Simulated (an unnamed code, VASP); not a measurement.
## CsSiI3: VASP beside the unnamed code

INCAR

```
  PREC = Accurate
  ENCUT = 520
  EDIFF = 1E-6
  ISMEAR = 0
  SIGMA = 0.05
  LREAL = F
  LASPH = T
  NELM = 100
  ALGO = Normal
  ISIF = 2
  LWAVE = F
  LCHARG = T
  LELF = T
  LVHAR = T
  NBANDS = 25
```

Contents of KPOINTS:

```
regular mesh
0
Gamma
  6 6 6
```

Contents of POSCAR:

```
CsSiI3
1.0
    4.1738707129      2.4097853797      3.8132045511
   -4.1738707129      2.4097853797      3.8132045511
    0.0000000000     -4.8195707593      3.8132045511
Cs Si I
1 1 3
Direct
    0.0010120000      0.0010120000      0.0010120000
    0.4626670000      0.4626670000      0.4626670000
    0.5018760000      0.5018760000      0.0293840000
    0.5018760000      0.0293840000      0.5018760000
    0.0293840000      0.5018760000      0.5018760000
```

Input for the unnamed code:

```yaml
crystal:
  lattice:
    - [4.1738707129, 2.4097853797, 3.8132045511]
    - [-4.1738707129, 2.4097853797, 3.8132045511]
    - [0.0, -4.8195707593, 3.8132045511]
  atoms:
    - { symbol: Cs, position: [0.001012, 0.001012, 0.001012] }
    - { symbol: Si, position: [0.462667, 0.462667, 0.462667] }
    - { symbol: I, position: [0.501876, 0.501876, 0.029384] }
    - { symbol: I, position: [0.501876, 0.029384, 0.501876] }
    - { symbol: I, position: [0.029384, 0.501876, 0.501876] }
basis:
  ecutwfc: 420
kpoints:
  mp_grid: { grid: [6, 6, 6] }
hamiltonian:
  xc: lda
scf:
  occupations: { method: gaussian, width: 0.05 }
output:
  forces: true
  stress: true
  eigenvalues: true
```

Alike in both runs: task single point; functional LDA; k mesh 6 × 6 × 6; occupations gaussian, width 0.05 eV; no spin polarisation.

```csv
,VASP,unnamed code
version,VASP 6.6.1,unnamed code
potentials or method,"VASP PAW LDA potentials, release 64 (Cs_sv, Si, I), cutoff 520 eV","scalar-relativistic, plane waves, PAW"
valence electrons in the cell,34,64
```

|  | VASP | unnamed code | unnamed code less VASP |
| --- | --- | --- | --- |
| gap on the k mesh at the Fermi level (eV) | 0.87 | 0.87 | -0.002 |
| least direct gap on the mesh (eV) | 0.87 | 0.87 | -0.002 |
| pressure (GPa) | -1.7 | -1.7 | 0.00 |
| traceless stress, the component that is largest in VASP (GPa) | -0.29 | -0.29 | +0.004 |
| rms of the force components (eV/Å) | 0.047 | 0.047 | +0.0002 |

LDA's correlation is that of Perdew and Zunger in VASP and of Perdew and Wang (1992) in the unnamed code. Atom by atom the forces differ by 0.001 eV/Å (rms over components). VASP's potentials hold 34 valence electrons a cell and the unnamed code's 64, so a difference there can come from the potentials and not from the codes.

Spin-orbit coupling is off throughout.
